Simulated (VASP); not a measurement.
# MnB6 (Im-3m) in VASP: single point with PBE

Aim: the single point of MnB6 with PBE.

Program: VASP 6.6.1. These are calculated values, not measurements. Logs are shortened: lines on timing, memory, paths and dates and some standing lists are left out, and cuts for length are marked.

## (1) The cell of the first run

Symmetry: Im-3m, No. 229, cubic system. Conventional cell: a = 4.953 Å, b = 4.953 Å, c = 4.953 Å, α = 90.00°, β = 90.00°, γ = 90.00°. Within 3.6 Å of Mn (site symmetry m-3m) lie 24 B at 2.77 Å. B (site symmetry -4m2) has 4 B at 1.75 Å within 2.3 Å.

The cell was generated, and may not be a known phase.

## (2) Single point, PBE, collinear spin, ferromagnetic start

Input file INCAR:

```
PREC = Accurate
ENCUT = 500
EDIFF = 1E-6
ISMEAR = 0
SIGMA = 0.2
LREAL = F
LASPH = T
NELM = 200
ALGO = Normal
ISIF = 2
LWAVE = F
LCHARG = F
ISPIN = 2
MAGMOM = 4 0 0 0 0 0 0
LORBIT = 11
LMAXMIX = 4
GGA = PE
NBANDS = 28
GGA_COMPAT = F
```

Input file KPOINTS:

```
regular mesh
0
Gamma
  5 5 5
```

Input file POSCAR:

```
MnB6
1.0
   -2.4764291709      2.4764291709      2.4764291709
    2.4764291709     -2.4764291709      2.4764291709
    2.4764291709      2.4764291709     -2.4764291709
Mn B
1 6
Direct
    0.0000000000      0.0000000000      0.0000000000
    0.5000000000      0.7500000000      0.2500000000
    0.5000000000      0.2500000000      0.7500000000
    0.2500000000      0.5000000000      0.7500000000
    0.7500000000      0.5000000000      0.2500000000
    0.7500000000      0.2500000000      0.5000000000
    0.2500000000      0.7500000000      0.5000000000
```

Potentials or basis: VASP PAW PBE potentials, release 64 (Mn_pv, B).

Launch:

```sh
cat potpaw_PBE.64/Mn_pv/POTCAR potpaw_PBE.64/B/POTCAR > POTCAR
mpirun -np 1 vasp_std > vasp.out
```

OUTCAR:

```text
PREC = Accurate
   ENCUT = 500
   EDIFF = 1E-6
   ISMEAR = 0
   LREAL = F
   LASPH = T
   NELM = 200
   ISIF = 2
   ISPIN = 2
   LORBIT = 11
   GGA = PE

 ion  position               nearest neighbor table
   1  0.000  0.000  0.000-
   2  0.500  0.750  0.250-   5 1.75   7 1.75   4 1.75   6 1.75
   3  0.500  0.250  0.750-   4 1.75   5 1.75   6 1.75   7 1.75
   4  0.250  0.500  0.750-   2 1.75   3 1.75   7 1.75   6 1.75
   5  0.750  0.500  0.250-   2 1.75   6 1.75   3 1.75   7 1.75
   6  0.750  0.250  0.500-   3 1.75   5 1.75   4 1.75   2 1.75
   7  0.250  0.750  0.500-   2 1.75   4 1.75   3 1.75   5 1.75

  LATTYP: Found a body centered cubic cell.
 ALAT       =     4.9528583418

  Lattice vectors:

 A1 = (  -2.4764291709,   2.4764291709,   2.4764291709)
 A2 = (   2.4764291709,  -2.4764291709,   2.4764291709)
 A3 = (   2.4764291709,   2.4764291709,  -2.4764291709)

Analysis of symmetry for initial positions (statically):
=====================================================================
 Subroutine PRICEL returns:
 Original cell was already a primitive cell.

 Routine SETGRP: Setting up the symmetry group for a
 body centered cubic supercell.

 Subroutine GETGRP returns: Found 48 space group operations
 (whereof 48 operations were pure point group operations)
 out of a pool of 48 trial point group operations.

The static configuration has the point symmetry O_h .

Analysis of symmetry for dynamics (positions and initial velocities):
=====================================================================
 Subroutine PRICEL returns:
 Original cell was already a primitive cell.

 Routine SETGRP: Setting up the symmetry group for a
 body centered cubic supercell.

 Subroutine GETGRP returns: Found 48 space group operations
 (whereof 48 operations were pure point group operations)
 out of a pool of 48 trial point group operations.

The dynamic configuration has the point symmetry O_h .

Analysis of structural, dynamic, and magnetic symmetry:
=====================================================================
 Subroutine PRICEL returns:
 Original cell was already a primitive cell.

 Routine SETGRP: Setting up the symmetry group for a
 body centered cubic supercell.

 Subroutine GETGRP returns: Found 48 space group operations
 (whereof 48 operations were pure point group operations)
 out of a pool of 48 trial point group operations.

The overall configuration has the point symmetry O_h .

 Subroutine INISYM returns: Found 48 space group operations
 (whereof 48 operations are pure point group operations),
 and found     1 'primitive' translations

----------------------------------------------------------------------------------------

                                     Primitive cell

  volume of cell :      60.7488

  direct lattice vectors                    reciprocal lattice vectors
    -2.476429171  2.476429171  2.476429171     0.000000000  0.201903614  0.201903614
     2.476429171 -2.476429171  2.476429171     0.201903614  0.000000000  0.201903614
     2.476429171  2.476429171 -2.476429171     0.201903614  0.201903614  0.000000000

  length of vectors
     4.289301145  4.289301145  4.289301145     0.285534830  0.285534830  0.285534830

  position of ions in fractional coordinates (direct lattice)
     0.000000000  0.000000000  0.000000000
     0.500000000  0.750000000  0.250000000
     0.500000000  0.250000000  0.750000000
     0.250000000  0.500000000  0.750000000
     0.750000000  0.500000000  0.250000000
     0.750000000  0.250000000  0.500000000
     0.250000000  0.750000000  0.500000000

  ion indices of the primitive-cell ions
   primitive index   ion index
                 1           1
                 2           2
                 3           3
                 4           4
                 5           5
                 6           6
                 7           7

[... 33 lines left out ...]
  0.200000  0.200000  0.200000      8.000000
 -0.200000  0.200000  0.200000      6.000000
 -0.400000  0.400000  0.200000     24.000000
 -0.400000 -0.400000  0.200000      8.000000
 -0.400000  0.400000  0.400000      6.000000
   k-points           NKPTS =     10   k-points in BZ     NKDIM =     10   number of bands    NBANDS=     28
   number of dos      NEDOS =    301   number of ions     NIONS =      7
   total plane-waves  NPLWV =  32768
   dimension x,y,z NGX =    32 NGY =   32 NGZ =   32
   dimension x,y,z NGXF=    64 NGYF=   64 NGZF=   64
   ions per type =               1   6
   NGX,Y,Z   is equivalent  to a cutoff of  12.40, 12.40, 12.40 a.u.
   NGXF,Y,Z  is equivalent  to a cutoff of  24.81, 24.81, 24.81 a.u.
 SYSTEM =  unknown system
   PREC   = accura    normal or accurate (medium, high low for compatibility)
   ISTART =      0    job   : 0-new  1-cont  2-samecut
   ICHARG =      2    charge: 1-file 2-atom 10-const
   ISPIN  =      2    spin polarized calculation?
   LNONCOLLINEAR =      F non collinear calculations
   LSORBIT =      F    spin-orbit coupling
   LASPH  =      T    aspherical Exc in radial PAW
   ENCUT  =  500.0 eV  36.75 Ry    6.06 a.u.   7.82  7.82  7.82*2*pi/ulx,y,z
   NELM   =    200;   NELMIN=  2; NELMDL= -5     # of ELM steps
   EDIFF  = 0.1E-05   stopping-criterion for ELM
   LREAL  =      F    real-space projection
   EDIFFG = 0.1E-04   stopping-criterion for IOM
   NSW    =      0    number of steps for IOM
   IBRION =     -1    ionic relax: 0-MD 1-quasi-New 2-CG
   NFREE  =      0    steps in history (QN), initial steepest desc. (CG)
   ISIF   =      2    stress and relaxation
   ISYM   =      2    0-nonsym 1-usesym 2-fastsym
   POTIM  = 0.5000    time-step for ionic-motion
   TEBEG  =    0.0;   TEEND  =   0.0 temperature during run
   PSTRESS=    0.0 pullay stress
   NELECT =      31.0000    total number of electrons
   NUPDOWN=      -1.0000    fix difference up-down
   EMIN   =  10.00;   EMAX   =-10.00  energy-range for DOS
   EFERMI =   0.00;   METHOD = LEGACY
   ISMEAR =     0;   SIGMA  =   0.20  broadening in eV -4-tet -1-fermi 0-gaus
   EFERMI_NEDOS =   21; number of points for ismear=-14 and -15
   IALGO  =     38    algorithm
   IMIX   =      4    mixing-type and parameters
     AMIX     =   0.40;   BMIX     =  1.00
     AMIX_MAG =   1.60;   BMIX_MAG =  1.00
  volume/ion in A,a.u.               =       8.68        58.56
  Fermi-wavevector in a.u.,A,eV,Ry     =   1.308226  2.472189 23.285767  1.711456
  Thomas-Fermi vector in A             =   2.438907
   LORBIT       =     11    0 simple, 1 ext, 2 COOP (PROOUT), +10 PAW based schemes
   GGA     = PE    functional components
   LHFCALC =     F    Hartree Fock is set to
   AEXX    =    0.0000 exact exchange contribution
   IVDW    =     0    specifies the selected vdW correction
   LEPSILON=     F    determine dielectric tensor
   LRPA    =     F    only Hartree local field effects (RPA)
 spin polarized calculation
 Gauss-broadening in eV      SIGMA  =   0.20
  energy-cutoff  :      500.00
  volume of cell :       60.75
 maximum number of plane-waves:      1556
   NGX = 15   NGY = 15   NGZ = 15

 number of electron      31.0000002 magnetization      -0.0148161

 number of electron      31.0000002 magnetization       0.0003571

 Free energy of the ion-electron system (eV)
  ---------------------------------------------------
  ext. energy  EPLUGINS =         0.00000000
  ---------------------------------------------------
  free energy    TOTEN  =       -41.91770586 eV

  energy without entropy =      -41.75931000  energy(sigma->0) =      -41.83850793

 E-fermi :   5.9970     XC(G=0): -11.7156

 val. band max:        5.9709385459   @ k =   0.4000   0.2000  -0.0000
 cond. band min:       6.0123774345   @ k =   0.4000   0.0000   0.0000
 fundamental gap:      0.0414388886
 Fermi energy:         5.9969875427

 spin component 1

 k-point     1 :       0.0000    0.0000    0.0000
  band No.  band energies     occupation
      1     -42.0425      1.00000
      2     -42.0425      1.00000
      3     -42.0425      1.00000
      4      -7.8213      1.00000
      5      -1.5008      1.00000
      6      -1.5008      1.00000
[... 289 lines left out ...]
     26      16.3140      0.00000
     27      16.3140      0.00000
 Fermi energy:         5.9969875427

 spin component 2

 k-point     1 :       0.0000    0.0000    0.0000
  band No.  band energies     occupation
      1     -42.0421      1.00000
      2     -42.0421      1.00000
      3     -42.0421      1.00000
      4      -7.8213      1.00000
      5      -1.5008      1.00000
      6      -1.5008      1.00000
[... 289 lines left out ...]
     26      16.3139      0.00000
     27      16.3139      0.00000
 [bands above 27 left out]

------------------------ aborting loop because EDIFF is reached ----------------------------------------

  FORCE on cell =-STRESS in cart. coord.  units (eV):
  Direction    XX          YY          ZZ          XY          YZ          ZX
  --------------------------------------------------------------------------------------
  -------------------------------------------------------------------------------------
  Total       -3.1277039     -3.1277039     -3.1277039      0.0000000     -0.0000000     -0.0000000
  in kB      -82.4894659    -82.4894659    -82.4894659      0.0000000     -0.0000000     -0.0000000
  external PRESSURE =     -82.4894659 kB  Pullay stress =       0.0000000 kB

 VOLUME and BASIS-vectors are now :
 -----------------------------------------------------------------------------
  energy-cutoff  :      500.00
  volume of cell :       60.75
      direct lattice vectors                 reciprocal lattice vectors
    -2.476429171  2.476429171  2.476429171     0.000000000  0.201903614  0.201903614
     2.476429171 -2.476429171  2.476429171     0.201903614  0.000000000  0.201903614
     2.476429171  2.476429171 -2.476429171     0.201903614  0.201903614  0.000000000

 POSITION                                       TOTAL-FORCE (eV/Angst)
 -----------------------------------------------------------------------------------
      0.00000      0.00000      0.00000        -0.000000     -0.000000     -0.000000
      1.23821     -0.00000      2.47643         0.000000      0.000000     -0.000000
      1.23821      2.47643      0.00000         0.000000      0.000000      0.000000
      2.47643      1.23821      0.00000        -0.000000     -0.000000      0.000000
     -0.00000      1.23821      2.47643         0.000000      0.000000     -0.000000
     -0.00000      2.47643      1.23821         0.000000     -0.000000      0.000000
      2.47643     -0.00000      1.23821        -0.000000      0.000000      0.000000
 -----------------------------------------------------------------------------------
    total drift:                                0.000000     -0.000000     -0.000000

  FREE ENERGIE OF THE ION-ELECTRON SYSTEM (eV)
  ---------------------------------------------------
  free  energy   TOTEN  =       -41.9177058554 eV

  energy  without entropy=      -41.7593100009  energy(sigma->0) =      -41.83850793

 total charge

# of ion       s       p       d       tot
------------------------------------------
    1        0.141   6.107   5.078  11.326
    2        0.738   1.172   0.000   1.910
    3        0.738   1.172   0.000   1.910
    4        0.738   1.172   0.000   1.910
    5        0.738   1.172   0.000   1.910
    6        0.738   1.172   0.000   1.910
    7        0.738   1.172   0.000   1.910
--------------------------------------------------
tot          4.568  13.137   5.078  22.783

 magnetization (x)

# of ion       s       p       d       tot
------------------------------------------
    1        0.000   0.000   0.001   0.001
    2        0.000  -0.000   0.000  -0.000
    3        0.000  -0.000   0.000  -0.000
    4        0.000  -0.000   0.000  -0.000
    5        0.000  -0.000   0.000  -0.000
    6        0.000  -0.000   0.000  -0.000
    7        0.000  -0.000   0.000  -0.000
--------------------------------------------------
tot          0.000  -0.000   0.001   0.001
```

Wall time 67 s (1 thread of Intel Xeon 8481C, shared host); peak memory 0.2 GiB.

Results:

```
Free energy                                           : -41.9177 eV
Pressure                                              : -8.2 GPa
Net moment                                            : 0.00 μB per cell
Valence electrons inside the program's atomic spheres : Mn 11.33; B 1.91
```

Levels at points of the mesh, in eV from the Fermi level:
Spin up:
| k point | band 14 | band 15 | band 16 | band 17 | band 18 | band 19 |
| --- | --- | --- | --- | --- | --- | --- |
| (0.00, 0.00, 0.00) | -1.78 | -1.78 | -0.23 | -0.23 | 0.87 | 0.87 |
Spin down:
```csv
k point,band 13,band 14,band 15,band 16,band 17,band 18,band 19,band 20
"(0.00, 0.00, 0.00)",-1.78,-1.78,-1.78,-0.23,-0.23,0.87,0.87,0.87
```

Caveat: the cell stands under tension; the moments typed at the start vanished in this run.
